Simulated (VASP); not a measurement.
A run of VASP 6.6.1 is set up as follows.

Contents of INCAR:

```
SYSTEM = CaI
ALGO = Normal
EDIFF = 1E-6
ENCUT = 500
GGA = PS
GGA_COMPAT = .FALSE.
ISIF = 2
ISMEAR = 0
IVDW = 13
LASPH = .TRUE.
LCHARG = .TRUE.
LELF = .TRUE.
LREAL = .FALSE.
LVHAR = .TRUE.
LWAVE = .FALSE.
NBANDS = 16
NELM = 120
PREC = Accurate
SIGMA = 0.05
```

Contents of KPOINTS:

```
k-points
0
G
  10 10 8
  0 0 0
```

Contents of POSCAR:

```
CaI
1.0
    4.1468204600      0.0691136743      0.0000000000
   -2.0135560322      3.5566950328      0.0000000000
    0.0000000000      0.0000000000      4.5762290000
Ca I
1 1
Direct
    0.0000000000      0.0000000000      0.5000000000
    0.6666666667      0.3333333333      0.0000000000
```

Potentials or basis: VASP PAW PBE potentials, release 64 (Ca_sv, I).

The run is started by

```console
$ cat potpaw_PBE.64/Ca_sv/POTCAR potpaw_PBE.64/I/POTCAR > POTCAR
$ mpirun -np 1 vasp_std > vasp.out
```

Question: Estimate the largest force.

Answer: 0.026 eV/Å.

Question: Estimate the pressure.

Answer: -2.7 GPa.

Stress tensor (GPa, compression positive):
```
-2.54 -0.49  0.00
-0.49 -2.51  0.00
 0.00  0.00 -2.96
```

Caveat: the PAW data sets were made with another functional, which shifts forces and pressure a little; an odd number of electrons without spin polarisation forces a metal; a magnetic or distorted state may lie lower; pairwise dispersion overbinds metals, which lowers pressure and volume.

The PBEsol+D4 single point behind this (2 atoms in its input) took 5.5 min of wall time on one MPI rank of Intel Xeon 8259CL. The host was shared with other jobs, which can slow a run.
